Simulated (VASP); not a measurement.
# TaN in VASP: notebook

The runs below take TaN through single point, with PBE+D3(BJ).

Everything below comes from runs of VASP 6.6.1. Logs are shortened: lines on timing, memory, paths and dates and some standing lists are left out, and cuts for length are marked.

## Step 1: The cell of the first run

The cell holds a slab with vacuum, 24 atoms: a = 5.762 Å, b = 5.857 Å, c = 26.665 Å, α = 90.00°, β = 90.00°, γ = 90.00°.

## Step 2: Single point, PBE+D3(BJ)

File INCAR:

```
SYSTEM = TaN
PREC     = Accurate       ! precision mode
ENCUT    = 520            ! plane-wave cutoff, eV
EDIFF    = 1E-6           ! SCF threshold, eV
ISMEAR   = 0              ! smearing method
SIGMA    = 0.1            ! smearing width, eV
LREAL    = Auto         
LASPH    = .TRUE.         ! aspherical terms in the spheres
NELM     = 80             ! most SCF steps
ALGO     = Normal         ! electronic algorithm
ISIF     = 2              ! what is computed and relaxed
LWAVE    = .FALSE.        ! write WAVECAR
LCHARG   = .FALSE.        ! write CHGCAR
LDIPOL   = .TRUE.       
IDIPOL   = 3            
DIPOL    = 0.5 0.5 0.412
GGA      = PE             ! functional
IVDW     = 12             ! dispersion correction
NBANDS   = 114            ! bands
```

File KPOINTS:

```
Automatic mesh
0
G
  3 3 1
  0 0 0
```

File POSCAR:

```
TaN
1.0
    5.7615861975      0.0000000000      0.0000000000
    0.0000000000      5.8570264691      0.0000000000
    0.0000000000      0.0000000000     26.6653226650
N Ta
12 12
Direct
    0.0000000000      0.7500000000      0.3000151208
    0.0000000000      0.2500000000      0.3000151208
    0.5000000000      0.7500000000      0.3000151208
    0.5000000000      0.2500000000      0.3000151208
    0.0000000000      0.5000000000      0.3951261715
    0.0000000000      0.0000000000      0.3951261715
    0.5000000000      0.5000000000      0.3951261715
    0.5000000000      0.0000000000      0.3951261715
   -0.0000567022      0.2535555925      0.4938552697
   -0.0000469756      0.7540508047      0.4950046829
    0.4999694545      0.2471961162      0.4860438084
    0.4999638746      0.7448241215      0.4906533710
    0.2500000000      0.0000000000      0.3317188044
    0.2500000000      0.5000000000      0.3317188044
    0.7500000000      0.0000000000      0.3317188044
    0.7500000000      0.5000000000      0.3317188044
    0.2490311038      0.7505023400      0.4286427161
    0.2490768361      0.2492974285      0.4273155343
    0.7509478953      0.7505058397      0.4286444023
    0.7508913482      0.2492998050      0.4273178665
    0.2579937040      0.4941945847      0.5233252640
    0.2644111294      0.0047277846      0.5260089944
    0.7418718750      0.4941795536      0.5233350771
    0.7354867002      0.0047283134      0.5259985695
```

Potentials or basis: VASP PAW PBE potentials, release 64 (N, Ta_pv).

On the command line:

```
cat potpaw_PBE.64/N/POTCAR potpaw_PBE.64/Ta_pv/POTCAR > POTCAR
mpirun -np 1 vasp_std > vasp.out
```

OUTCAR:

```text
SYSTEM = TaN
   PREC = Accurate
   ENCUT = 520
   EDIFF = 1E-6
   ISMEAR = 0
   LREAL = Auto
   LASPH = .TRUE.
   NELM = 80
   ISIF = 2
   GGA = PE
   IVDW = 12
 IVDW          = 12

 ion  position               nearest neighbor table
   1  0.000  0.750  0.300-  13 2.22  14 2.22  15 2.22  16 2.22
   2  0.000  0.250  0.300-  13 2.22  14 2.22  15 2.22  16 2.22
   3  0.500  0.750  0.300-  13 2.22  14 2.22  15 2.22  16 2.22
   4  0.500  0.250  0.300-  13 2.22  14 2.22  15 2.22  16 2.22
   5  0.000  0.500  0.395-  14 2.22  16 2.22  18 2.23  20 2.23  17 2.24  19 2.24
   6  0.000  0.000  0.395-  18 2.22  20 2.22  13 2.22  15 2.22  17 2.23  19 2.23
   7  0.500  0.500  0.395-  14 2.22  16 2.22  20 2.23  18 2.23  19 2.25  17 2.25
   8  0.500  0.000  0.395-  13 2.22  15 2.22  20 2.23  18 2.23  19 2.24  17 2.24
   9  1.000  0.254  0.494-  21 2.19  23 2.19  24 2.28  22 2.28  20 2.28  18 2.28
  10  1.000  0.754  0.495-  21 2.26  23 2.26  24 2.27  22 2.27  19 2.28  17 2.28
  11  0.500  0.247  0.486-  18 2.13  20 2.13  24 2.23  22 2.23  23 2.24  21 2.24
  12  0.500  0.745  0.491-  17 2.20  19 2.20  23 2.20  21 2.20  24 2.25  22 2.25
  13  0.250  0.000  0.332-   6 2.22   8 2.22   3 2.22   4 2.22   1 2.22   2 2.22  15 2.88  15 2.88
                            14 2.93  14 2.93  18 2.94  17 2.97
  14  0.250  0.500  0.332-   5 2.22   7 2.22   3 2.22   4 2.22   1 2.22   2 2.22  16 2.88  16 2.88
                            13 2.93  13 2.93  18 2.94  17 2.97
  15  0.750  0.000  0.332-   6 2.22   8 2.22   3 2.22   4 2.22   1 2.22   2 2.22  13 2.88  13 2.88
[... 5 lines left out ...]
  18  0.249  0.249  0.427-  11 2.13   6 2.22   5 2.23   8 2.23   7 2.23   9 2.28  20 2.87  20 2.89
                            17 2.92  21 2.94  17 2.94  13 2.94  14 2.94  22 3.00
  19  0.751  0.751  0.429-  12 2.20   6 2.23   5 2.24   8 2.24   7 2.25  10 2.28  17 2.87  17 2.89
                            20 2.92  20 2.94  23 2.94  15 2.97  16 2.97  24 2.99
  20  0.751  0.249  0.427-  11 2.13   6 2.22   5 2.23   8 2.23   7 2.23   9 2.28  18 2.87  18 2.89
                            19 2.92  23 2.94  19 2.94  15 2.94  16 2.94  24 3.00
  21  0.258  0.494  0.523-   9 2.19  12 2.20  11 2.24  10 2.26  23 2.79  22 2.87  18 2.94  17 2.94
                            23 2.97  22 2.99
  22  0.264  0.005  0.526-  11 2.23  12 2.25  10 2.27   9 2.28  24 2.71  21 2.87  21 2.99  17 2.99
                            18 3.00  24 3.05
  23  0.742  0.494  0.523-   9 2.19  12 2.20  11 2.24  10 2.26  21 2.79  24 2.87  20 2.94  19 2.94
                            21 2.97  24 2.99
  24  0.735  0.005  0.526-  11 2.23  12 2.25  10 2.27   9 2.28  22 2.71  23 2.87  23 2.99  19 2.99
                            20 3.00  22 3.05

  LATTYP: Found a simple orthorhombic cell.
 ALAT       =     5.7615861975
 B/A-ratio  =     1.0165649299
 C/A-ratio  =     4.6281217968

  Lattice vectors:

 A1 = (   5.7615861975,   0.0000000000,   0.0000000000)
 A2 = (   0.0000000000,   5.8570264691,   0.0000000000)
 A3 = (   0.0000000000,   0.0000000000,  26.6653226650)

Analysis of symmetry for initial positions (statically):
=====================================================================
 Subroutine PRICEL returns:
 Original cell was already a primitive cell.
[... 170 lines left out ...]
   LORBIT       =      0    0 simple, 1 ext, 2 COOP (PROOUT), +10 PAW based schemes
   GGA     = PE    functional components
   LHFCALC =     F    Hartree Fock is set to
   AEXX    =    0.0000 exact exchange contribution
   IVDW    =    12    specifies the selected vdW correction
   LEPSILON=     F    determine dielectric tensor
   LRPA    =     F    only Hartree local field effects (RPA)
 non-spin polarized calculation
 Gauss-broadening in eV      SIGMA  =   0.10
  energy-cutoff  :      520.00
  volume of cell :      899.84
 maximum number of plane-waves:     24252
 NGX is ok and might be reduce to    48

 dipolmoment           0.000000      0.000000      0.352025 electrons x Angstroem

 number of electron     191.9999986 magnetization

 dipolmoment           0.000000      0.000000     -0.185400 electrons x Angstroem

 Free energy of the ion-electron system (eV)
  ---------------------------------------------------
  ext. energy  EPLUGINS =         0.00000000
  ---------------------------------------------------
  free energy    TOTEN  =      -256.53243340 eV

  energy without entropy =     -256.47529309  energy(sigma->0) =     -256.50386324

 E-fermi :  -1.8385     XC(G=0):  -4.6173

 val. band max:       -1.8675397725   @ k =   0.3333   0.0000   0.0000
 cond. band min:      -1.8107404081   @ k =   0.0000   0.3333   0.0000
 fundamental gap:      0.0567993645
 Fermi energy:        -1.8385242001

 k-point     1 :       0.0000    0.0000    0.0000
  band No.  band energies     occupation
      1     -37.3969      2.00000
      2     -37.3643      2.00000
      3     -37.2463      2.00000
      4     -37.2012      2.00000
      5     -37.1904      2.00000
      6     -37.1499      2.00000
[... 544 lines left out ...]
    107       0.6753      0.00000
    108       0.8328      0.00000
 [bands above 108 left out]

------------------------ aborting loop because EDIFF is reached ----------------------------------------

 vacuum level on the upper side and lower side of the slab       (xc-potential included)        -0.615         0.351

 Edisp (eV)   -7.66040

 E8    (eV) :    -3.6524

  FORCE on cell =-STRESS in cart. coord.  units (eV):
  Direction    XX          YY          ZZ          XY          YZ          ZX
  --------------------------------------------------------------------------------------
  -------------------------------------------------------------------------------------
  Total     -24.89027   -29.37490    -9.58160     0.00008     0.02782     0.01380
  in kB     -44.31739   -52.30231   -17.06013     0.00013     0.04953     0.02457
  external pressure =      -37.89 kB  Pullay stress =        0.00 kB

 VOLUME and BASIS-vectors are now :
 -----------------------------------------------------------------------------
  energy-cutoff  :      520.00
  volume of cell :      899.84
      direct lattice vectors                 reciprocal lattice vectors
     5.761586197  0.000000000  0.000000000     0.173563315  0.000000000  0.000000000
     0.000000000  5.857026469  0.000000000     0.000000000  0.170735100  0.000000000
     0.000000000  0.000000000 26.665322665     0.000000000  0.000000000  0.037501890

 POSITION                                       TOTAL-FORCE (eV/Angst)
 -----------------------------------------------------------------------------------
      0.00000      4.39277      8.00000        -0.000029     -0.004742      2.936707
      0.00000      1.46426      8.00000        -0.000032      0.004945      2.899357
      2.88079      4.39277      8.00000         0.000001     -0.000394      2.939011
      2.88079      1.46426      8.00000         0.000002     -0.005319      2.910787
      0.00000      2.92851     10.53617        -0.000910      0.081776      0.449395
      0.00000      0.00000     10.53617        -0.000927     -0.055257      0.479747
[... 16 lines left out ...]
      4.27436      2.89442     13.95490         0.758895      0.273094     -0.083516
      4.23757      0.02769     14.02592         1.267123     -0.251671     -0.751300
 -----------------------------------------------------------------------------------
    total drift:                                0.000078      0.003409      0.006283

  FREE ENERGIE OF THE ION-ELECTRON SYSTEM (eV)
  ---------------------------------------------------
  free  energy   TOTEN  =      -264.1928316854 eV

  energy  without entropy=     -264.1356913738  energy(sigma->0) =     -264.16426153

 vacuum level on the upper side and lower side of the slab         3.381         4.369
```

OSZICAR:

```text
N       E                     dE             d eps       ncg     rms          rms(c)
DAV:   1     0.182649451158E+04    0.18265E+04   -0.10212E+05  1364   0.146E+03
DAV:   2    -0.111768493785E+03   -0.19383E+04   -0.18977E+04  1412   0.385E+02
DAV:   3    -0.284214069651E+03   -0.17245E+03   -0.16969E+03  1344   0.107E+02
[... 28 lines left out ...]
DAV:  32    -0.256532423710E+03   -0.34070E-05   -0.82434E-08   720   0.780E-04    0.663E-04
DAV:  33    -0.256532428626E+03   -0.49163E-05   -0.19101E-07   752   0.877E-04    0.365E-04
DAV:  34    -0.256532430968E+03   -0.23414E-05   -0.90851E-08   720   0.640E-04    0.217E-04
DAV:  35    -0.256532432748E+03   -0.17803E-05   -0.68848E-08   752   0.526E-04    0.160E-04
DAV:  36    -0.256532433399E+03   -0.65094E-06   -0.46157E-08   720   0.411E-04
   1 F= -.26419283E+03 E0= -.26416426E+03  d E =-.571403E-01
```

stdout:

```text
POSCAR found type information on POSCAR N Ta
 POSCAR found :  2 types and      24 ions
 scaLAPACK will be used
 LDA part: xc-table for (Slater+PW92), standard interpolation
 POSCAR, INCAR and KPOINTS ok, starting setup
 FFT: planning ... GRIDC
 FFT: planning ... GRID_SOFT
 FFT: planning ... GRID
 WAVECAR not read
 entering main loop
```

It took 32 min on 1 thread of Intel Xeon Platinum 8488C (Sapphire Rapids), shared host; peak memory 1 GiB.

Results:

```
Free energy                : -264.1928 eV
Largest force              : 3.327 eV/Å
Band gap on the k mesh     : zero (bands 96 and 97 overlap by 0.01 eV)
Dispersion energy per atom : -0.319 eV
```

Forces in eV/Å, atoms in the order of the input:
```
N    0.000 -0.005  2.937
N    0.000  0.005  2.899
N    0.000  0.000  2.939
N    0.000 -0.005  2.911
N   -0.001  0.082  0.449
N   -0.001 -0.055  0.480
N   -0.001  0.067  0.190
N   -0.001 -0.116  0.201
N    0.001 -0.251 -0.354
N    0.000 -0.243 -0.033
N   -0.001  0.056  1.737
N    0.000  0.417  0.070
Ta   0.042 -0.039 -3.326
Ta   0.031  0.037 -3.285
Ta  -0.042 -0.039 -3.326
Ta  -0.032  0.037 -3.284
Ta   0.171 -0.020  0.065
Ta  -0.141  0.026  0.170
Ta  -0.172 -0.020  0.064
Ta   0.141  0.025  0.169
Ta  -0.757  0.273 -0.085
Ta  -1.265 -0.252 -0.754
Ta   0.759  0.273 -0.084
Ta   1.267 -0.252 -0.751
```

Levels at points of the mesh, in eV from the Fermi level:
```
           k point  band 92  band 93  band 94  band 95  band 96  band 97  band 98  band 99  band 100  band 101
(0.00, 0.00, 0.00)    -0.82    -0.68    -0.66    -0.04     0.04     0.27     0.96     1.13      1.44      1.49
```

Caveat: the k points lie up to 0.36 Å⁻¹ apart; spin-orbit coupling is left out, which moves the levels of the heavy elements.

## Step 3: Single point, PBE+D3(BJ)

This run uses another cell than the first one.

File INCAR:

```
PREC = Accurate
ENCUT = 520
EDIFF = 1E-6
ISMEAR = 0
SIGMA = 0.1
LREAL = Auto
LASPH = True
NELM = 60
ALGO = Normal
ISIF = 2
LWAVE = False
LCHARG = True
LDIPOL = True
IDIPOL = 3
DIPOL = 0.5 0.5 0.457
GGA = PE
IVDW = 12
LELF = True
LVHAR = True
LVACPOTAV = True
NBANDS = 114
```

File KPOINTS:

```
Automatic mesh
0
Gamma
  3 3 1
```

File POSCAR:

```
TaN
1.0
    5.7615861975      0.0000000000      0.0000000000
    0.0000000000      5.8570264689      0.0000000000
    0.0000000000      0.0000000000     24.0217226648
N Ta
12 12
Direct
    0.0000000000      0.7500000000      0.3330319025
    0.0000000000      0.2500000000      0.3330319025
    0.5000000000      0.7500000000      0.3330319025
    0.5000000000      0.2500000000      0.3330319025
    0.0000000000      0.5000000000      0.4386099617
    0.0000000000      0.0000000000      0.4386099617
    0.5000000000      0.5000000000      0.4386099617
    0.5000000000      0.0000000000      0.4386099617
   -0.0010216187      0.2501058064      0.5456420542
   -0.0010116060      0.7474210937      0.5455143015
    0.5000808771      0.2501054070      0.5459760282
    0.5022339681      0.7508784282      0.5457891831
    0.2500000000      0.0000000000      0.3682245889
    0.2500000000      0.5000000000      0.3682245889
    0.7500000000      0.0000000000      0.3682245889
    0.7500000000      0.5000000000      0.3682245889
    0.2504925896      0.7498008471      0.4748396118
    0.2497431560      0.2500936697      0.4750363551
    0.7498561713      0.7502045073      0.4753088333
    0.7500055151      0.2498053291      0.4751390407
    0.2492783762      0.5004973895      0.5787354660
    0.2491810952     -0.0015760949      0.5802814411
    0.7488807252      0.4962398280      0.5818791485
    0.7557516494      0.0029923908      0.5832367254
```

Potentials or basis: VASP PAW PBE potentials, release 64 (N, Ta_pv).

On the command line:

```
cat potpaw_PBE.64/N/POTCAR potpaw_PBE.64/Ta_pv/POTCAR > POTCAR
mpirun -np 1 vasp_std > vasp.out
```

Run time: 38 min. Hardware: 1 thread of Intel Xeon 8259CL, shared host; peak memory 0.95 GiB.

It converged, with:

```yaml
Free_energy: -264.4710 eV
Largest_force: 3.376 eV/Å
Band_gap_on_the_k_mesh: zero (bands 96 and 97 overlap by 0.07 eV)
Dispersion_energy_per_atom: -0.320 eV
```

Forces on the atoms (eV/Å):
```
N    0.014  0.000  2.951
N    0.019 -0.002  2.954
N   -0.013  0.002  2.951
N   -0.019 -0.001  2.956
N   -0.028 -0.006  0.304
N   -0.026 -0.008  0.335
N    0.032 -0.005  0.328
N    0.025  0.009  0.341
N    0.035 -0.056 -0.246
N    0.010  0.183 -0.133
N    0.095 -0.057 -0.195
N   -0.047 -0.051 -0.045
Ta  -0.001 -0.014 -3.364
Ta  -0.006  0.014 -3.376
Ta   0.000  0.003 -3.266
Ta   0.009 -0.005 -3.264
Ta  -0.067  0.071 -0.139
Ta   0.028 -0.087 -0.166
Ta   0.073 -0.003  0.139
Ta  -0.025 -0.019  0.075
Ta   0.080  0.050  0.719
Ta   0.224 -0.024  0.466
Ta   0.002  0.199  0.018
Ta  -0.414 -0.194 -0.345
```

Levels at points of the mesh, in eV from the Fermi level:
```tsv
k point	band 92	band 93	band 94	band 95	band 96	band 97	band 98	band 99	band 100	band 101
(0.00, 0.00, 0.00)	-0.80	-0.70	-0.63	-0.06	0.10	0.27	0.89	1.11	1.49	1.51
```

Caveat: the k points lie up to 0.36 Å⁻¹ apart; spin-orbit coupling is left out, which moves the levels of the heavy elements.

The gap in the log of VASP goes by the Fermi energy; the results here count the filled bands.